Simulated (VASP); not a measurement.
# Fe (Im-3m) in VASP: density of states with PBE

Aim: the density of states of Fe with PBE.

Program: VASP 6.6.1. These are calculated values, not measurements. Logs are shortened: lines on timing, memory, paths and dates and some standing lists are left out, and cuts for length are marked.

## 1. The cell of the first run

It takes space group Im-3m (No. 229, cubic). Conventional cell: a = 2.878 Å, b = 2.878 Å, c = 2.878 Å, α = 90.00°, β = 90.00°, γ = 90.00°. Fe (site symmetry m-3m) has 14 Fe at 2.49 to 2.88 Å within 3.3 Å.

## 2. Density of states, PBE

Input file POSCAR:

```
Fe
1.0
   -1.4390000000      1.4390000000      1.4390000000
    1.4390000000     -1.4390000000      1.4390000000
    1.4390000000      1.4390000000     -1.4390000000
Fe
1
Direct
    0.0000000000      0.0000000000      0.0000000000
```

Input file INCAR.step1:

```
SYSTEM = Fe
PREC     = Accurate       ! precision mode
ENCUT    = 520            ! plane-wave cutoff, eV
EDIFF    = 1E-7           ! SCF threshold, eV
ISMEAR   = -1             ! smearing method
SIGMA    = 0.05           ! smearing width, eV
LREAL    = .False.        ! projectors in reciprocal space
LASPH    = .True.         ! aspherical terms in the spheres
NELM     = 100            ! most SCF steps
ALGO     = Normal         ! electronic algorithm
ISIF     = 2              ! what is computed and relaxed
LWAVE    = .False.        ! write WAVECAR
LCHARG   = .True.         ! write CHGCAR
LMAXMIX  = 4              ! l up to which the mixer works
GGA      = PE             ! functional
NBANDS   = 10             ! bands
```

Input file KPOINTS.step1:

```
regular mesh
0
Gamma
  20 20 20
  0 0 0
```

Input file INCAR.step2:

```
SYSTEM = Fe
PREC     = Accurate       ! precision mode
ENCUT    = 520            ! plane-wave cutoff, eV
EDIFF    = 1E-7           ! SCF threshold, eV
ISMEAR   = -5             ! smearing method
SIGMA    = 0.05           ! smearing width, eV
LREAL    = .False.        ! projectors in reciprocal space
LASPH    = .True.         ! aspherical terms in the spheres
NELM     = 100            ! most SCF steps
ALGO     = Normal         ! electronic algorithm
ISIF     = 2              ! what is computed and relaxed
LWAVE    = .False.        ! write WAVECAR
LCHARG   = .False.        ! write CHGCAR
LMAXMIX  = 4              ! l up to which the mixer works
GGA      = PE             ! functional
LORBIT   = 10             ! projections on sites
NBANDS   = 10             ! bands
NEDOS    = 1001           ! points of the DOS
ICHARG   = 11             ! starting density
```

Input file KPOINTS.step2:

```
regular mesh
0
Gamma
  30 30 30
  0 0 0
```

Potentials or basis: VASP PAW PBE potentials, release 64 (Fe).

Started as:

```bash
$ cat potpaw_PBE.64/Fe/POTCAR > POTCAR
$ cp INCAR.step1 INCAR
$ cp KPOINTS.step1 KPOINTS
$ mpirun -np 1 vasp_std > vasp.out
$ cp INCAR.step2 INCAR
$ cp KPOINTS.step2 KPOINTS
$ mpirun -np 1 vasp_std > vasp.out
```

OUTCAR:

```text
SYSTEM = Fe
   PREC = Accurate
   ENCUT = 520
   EDIFF = 1E-7
   ISMEAR = -5
   LREAL = .False.
   LASPH = .True.
   NELM = 100
   ISIF = 2
   GGA = PE
   LORBIT = 10
   ICHARG = 11

 ion  position               nearest neighbor table
   1  0.000  0.000  0.000-

  LATTYP: Found a body centered cubic cell.
 ALAT       =     2.8780000000

  Lattice vectors:

 A1 = (  -1.4390000000,   1.4390000000,   1.4390000000)
 A2 = (   1.4390000000,  -1.4390000000,   1.4390000000)
 A3 = (   1.4390000000,   1.4390000000,  -1.4390000000)

Analysis of symmetry for initial positions (statically):
=====================================================================
 Subroutine PRICEL returns:
 Original cell was already a primitive cell.

 Routine SETGRP: Setting up the symmetry group for a
 body centered cubic supercell.

 Subroutine GETGRP returns: Found 48 space group operations
 (whereof 48 operations were pure point group operations)
 out of a pool of 48 trial point group operations.

The static configuration has the point symmetry O_h .

Analysis of symmetry for dynamics (positions and initial velocities):
=====================================================================
 Subroutine PRICEL returns:
 Original cell was already a primitive cell.

 Routine SETGRP: Setting up the symmetry group for a
 body centered cubic supercell.

 Subroutine GETGRP returns: Found 48 space group operations
 (whereof 48 operations were pure point group operations)
 out of a pool of 48 trial point group operations.

The dynamic configuration has the point symmetry O_h .

 Subroutine INISYM returns: Found 48 space group operations
 (whereof 48 operations are pure point group operations),
 and found     1 'primitive' translations

----------------------------------------------------------------------------------------

                                     Primitive cell

  volume of cell :      11.9191

  direct lattice vectors                    reciprocal lattice vectors
    -1.439000000  1.439000000  1.439000000     0.000000000  0.347463516  0.347463516
     1.439000000 -1.439000000  1.439000000     0.347463516  0.000000000  0.347463516
     1.439000000  1.439000000 -1.439000000     0.347463516  0.347463516  0.000000000

  length of vectors
     2.492421112  2.492421112  2.492421112     0.491387617  0.491387617  0.491387617

  position of ions in fractional coordinates (direct lattice)
     0.000000000  0.000000000  0.000000000

  ion indices of the primitive-cell ions
   primitive index   ion index
                 1           1

----------------------------------------------------------------------------------------

 KPOINTS: regular mesh

Automatic generation of k-mesh.
 Grid dimensions read from file:
 generate k-points for:   30   30   30

 Generating k-lattice:

  Cartesian coordinates                     Fractional coordinates (reciprocal lattice)
     0.000000000  0.011582117  0.011582117     0.033333333  0.000000000  0.000000000
     0.011582117  0.000000000  0.011582117     0.000000000  0.033333333  0.000000000
     0.011582117  0.011582117  0.000000000     0.000000000  0.000000000  0.033333333

  Length of vectors
     0.016379587  0.016379587  0.016379587

  Shift w.r.t. Gamma in fractional coordinates (k-lattice)
     0.000000000  0.000000000  0.000000000

 TETIRR: Found  32549 inequivalent tetrahedra from   162000

 Subroutine IBZKPT returns following result:
 ===========================================

 Found    752 irreducible k-points:

 Following reciprocal coordinates:
            Coordinates               Weight
  0.000000  0.000000  0.000000      1.000000
  0.033333  0.000000  0.000000     12.000000
  0.066667  0.000000  0.000000     12.000000
  0.100000  0.000000  0.000000     12.000000
  0.133333  0.000000  0.000000     12.000000
  0.166667  0.000000  0.000000     12.000000
[... 16 lines left out ...]
  0.233333  0.033333 -0.000000     48.000000
  0.266667  0.033333  0.000000     48.000000
 [... further k-points ...]
   k-points           NKPTS =    752   k-points in BZ     NKDIM =    752   number of bands    NBANDS=     10
   number of dos      NEDOS =   1001   number of ions     NIONS =      1
   total plane-waves  NPLWV =   8000
   dimension x,y,z NGX =    20 NGY =   20 NGZ =   20
   dimension x,y,z NGXF=    40 NGYF=   40 NGZF=   40
   ions per type =               1
   NGX,Y,Z   is equivalent  to a cutoff of  13.34, 13.34, 13.34 a.u.
   NGXF,Y,Z  is equivalent  to a cutoff of  26.68, 26.68, 26.68 a.u.
 SYSTEM =  Fe
   PREC   = accura    normal or accurate (medium, high low for compatibility)
   ISTART =      0    job   : 0-new  1-cont  2-samecut
   ICHARG =     11    charge: 1-file 2-atom 10-const
   ISPIN  =      1    spin polarized calculation?
   LNONCOLLINEAR =      F non collinear calculations
   LSORBIT =      F    spin-orbit coupling
   LASPH  =      T    aspherical Exc in radial PAW
   ENCUT  =  520.0 eV  38.22 Ry    6.18 a.u.   4.63  4.63  4.63*2*pi/ulx,y,z
   NELM   =    100;   NELMIN=  2; NELMDL=  0     # of ELM steps
   EDIFF  = 0.1E-06   stopping-criterion for ELM
   LREAL  =      F    real-space projection
   EDIFFG = 0.1E-05   stopping-criterion for IOM
   NSW    =      0    number of steps for IOM
   IBRION =     -1    ionic relax: 0-MD 1-quasi-New 2-CG
   NFREE  =      0    steps in history (QN), initial steepest desc. (CG)
   ISIF   =      2    stress and relaxation
   ISYM   =      2    0-nonsym 1-usesym 2-fastsym
   POTIM  = 0.5000    time-step for ionic-motion
   TEBEG  =    0.0;   TEEND  =   0.0 temperature during run
   PSTRESS=    0.0 pullay stress
   NELECT =       8.0000    total number of electrons
   NUPDOWN=      -1.0000    fix difference up-down
   EMIN   =  10.00;   EMAX   =-10.00  energy-range for DOS
   EFERMI =   0.00;   METHOD = LEGACY
   ISMEAR =    -5;   SIGMA  =   0.05  broadening in eV -4-tet -1-fermi 0-gaus
   EFERMI_NEDOS =   21; number of points for ismear=-14 and -15
   IALGO  =     38    algorithm
   IMIX   =      4    mixing-type and parameters
     AMIX     =   0.40;   BMIX     =  1.00
     AMIX_MAG =   1.60;   BMIX_MAG =  1.00
  volume/ion in A,a.u.               =      11.92        80.43
  Fermi-wavevector in a.u.,A,eV,Ry     =   1.433367  2.708671 27.953723  2.054541
  Thomas-Fermi vector in A             =   2.552893
   LORBIT       =     10    0 simple, 1 ext, 2 COOP (PROOUT), +10 PAW based schemes
   GGA     = PE    functional components
   LHFCALC =     F    Hartree Fock is set to
   AEXX    =    0.0000 exact exchange contribution
   IVDW    =     0    specifies the selected vdW correction
   LEPSILON=     F    determine dielectric tensor
   LRPA    =     F    only Hartree local field effects (RPA)
 non-spin polarized calculation
 Fermi weights with tetrahedron method with Bloechl corrections
  energy-cutoff  :      520.00
  volume of cell :       11.92
 maximum number of plane-waves:       334

 number of electron       7.9999995 magnetization

 Free energy of the ion-electron system (eV)
  ---------------------------------------------------
  ext. energy  EPLUGINS =         0.00000000
  ---------------------------------------------------
  free energy    TOTEN  =        -7.63127146 eV

  energy without entropy =       -7.63127146  energy(sigma->0) =       -7.63127146

 E-fermi :   5.3875     XC(G=0): -12.8937

 val. band max:        5.4119929221   @ k =  -0.4000   0.4000   0.3667
 cond. band min:       5.3715698684   @ k =   0.1333   0.1333   0.1333
 fundamental gap:     -0.0404230537
 Fermi energy:         5.3874548157

 k-point     1 :       0.0000    0.0000    0.0000
  band No.  band energies     occupation
      1      -2.7520      2.00000
      2       3.8978      2.00000
      3       3.8978      2.00000
      4       3.8978      2.00000
      5       5.3554      2.00000
      6       5.3554      2.00000
      7      29.7714      0.00000
      8      29.7714      0.00000
      9      29.7714      0.00000
     10      34.7081      0.00000

 k-point     2 :       0.0333    0.0000    0.0000
  band No.  band energies     occupation
      1      -2.7075      2.00000
      2       3.8852      2.00000
      3       3.8968      2.00000
      4       3.9218      2.00000
      5       5.3419      2.00000
      6       5.3564      2.00000
      7      29.4524      0.00000
      8      29.7101      0.00000
      9      29.7375      0.00000
     10      34.4541      0.00000

 k-point     3 :       0.0667    0.0000    0.0000
  band No.  band energies     occupation
      1      -2.5745      2.00000
      2       3.8480      2.00000
      3       3.8922      2.00000
      4       3.9931      2.00000
      5       5.3044      2.00000
      6       5.3594      2.03263
      7      28.6145      0.00000
      8      29.5049      0.00000
      9      29.6427      0.00000
     10      34.0279      0.00000

 k-point     4 :       0.1000    0.0000    0.0000
  band No.  band energies     occupation
      1      -2.3557      2.00000
      2       3.7881      2.00000
      3       3.8805      2.00000
      4       4.1098      2.00000
      5       5.2511      2.00000
      6       5.3647      2.04058
      7      27.4525      0.00000
      8      29.1197      0.00000
      9      29.5041      0.00000
     10      33.5943      0.00000
[... 222 lines left out ...]
 k-point    22 :       0.2000    0.0333   -0.0000
  band No.  band energies     occupation
      1      -0.9790      2.00000
      2       3.4544      2.00000
      3       3.7259      2.00000
      4       4.8456      2.00000
      5       5.1060      2.00000
      6       5.4173     -0.00908
      7      22.3858      0.00000
      8      26.4620      0.00000
      9      28.9353      0.00000
     10      29.7758      0.00000

 k-point    23 :       0.2333    0.0333   -0.0000
  band No.  band energies     occupation
      1      -0.4852      2.00000
      2       3.3421      2.00000
      3       3.6919      2.00000
      4       5.0998      2.00000
      5       5.1265      2.04467
      6       5.4378     -0.00001
      7      20.8678      0.00000
      8      25.8062      0.00000
      9      28.3406      0.00000
     10      29.3071      0.00000

 k-point    24 :       0.2667    0.0333    0.0000
  band No.  band energies     occupation
      1       0.0084      2.00000
      2       3.2318      2.00000
      3       3.7086      2.00000
      4       5.1457      2.00000
      5       5.3860      1.01686
      6       5.4614      0.00000
      7      19.3743      0.00000
      8      25.1908      0.00000
      9      27.6106      0.00000
     10      29.0572      0.00000

 [... further k-points ...]
[... 5 lines left out ...]
  --------------------------------------------------------------------------------------
  -------------------------------------------------------------------------------------
  Total       -2.0440646     -2.0440646     -2.0440646      0.0000000      0.0000000     -0.0000000
  in kB     -274.7658967   -274.7658967   -274.7658967      0.0000000      0.0000000     -0.0000000
  external PRESSURE =    -274.7658967 kB  Pullay stress =       0.0000000 kB

 VOLUME and BASIS-vectors are now :
 -----------------------------------------------------------------------------
  energy-cutoff  :      520.00
  volume of cell :       11.92
      direct lattice vectors                 reciprocal lattice vectors
    -1.439000000  1.439000000  1.439000000     0.000000000  0.347463516  0.347463516
     1.439000000 -1.439000000  1.439000000     0.347463516  0.000000000  0.347463516
     1.439000000  1.439000000 -1.439000000     0.347463516  0.347463516  0.000000000

 POSITION                                       TOTAL-FORCE (eV/Angst)
 -----------------------------------------------------------------------------------
      0.00000      0.00000      0.00000         0.000000     -0.000000      0.000000
 -----------------------------------------------------------------------------------
    total drift:                                0.000000      0.000000     -0.000000

  FREE ENERGIE OF THE ION-ELECTRON SYSTEM (eV)
  ---------------------------------------------------
  free  energy   TOTEN  =        -7.6312714614 eV

  energy  without entropy=       -7.6312714614  energy(sigma->0) =       -7.63127146

 total charge

# of ion       s       p       d       tot
------------------------------------------
    1        0.457   0.487   6.220   7.164
```

Wall time 42 s (1 thread of Intel Xeon 6975P-C (Granite Rapids), shared host); peak memory 0.26 GiB.

Results:

```
Valence electrons inside the program's atomic spheres : Fe 7.16
```

Levels at points of the mesh, in eV from the Fermi level:
| k point | band 1 | band 2 | band 3 | band 4 | band 5 | band 6 | band 7 | band 8 | band 9 |
| --- | --- | --- | --- | --- | --- | --- | --- | --- | --- |
| (0.00, 0.00, 0.00) | -8.14 | -1.49 | -1.49 | -1.49 | -0.03 | -0.03 | 24.38 | 24.38 | 24.38 |
| (0.50, 0.00, 0.00) | -4.17 | -2.56 | -0.06 | 0.16 | 0.51 | 1.12 | 7.40 | 17.91 | 19.67 |
| (0.50, 0.50, 0.50) | -3.85 | -3.85 | 0.86 | 0.86 | 0.86 | 9.66 | 9.66 | 9.66 | 15.46 |

Caveat: the run has no spin polarisation; tetrahedron occupations give inexact forces and stress in metals.
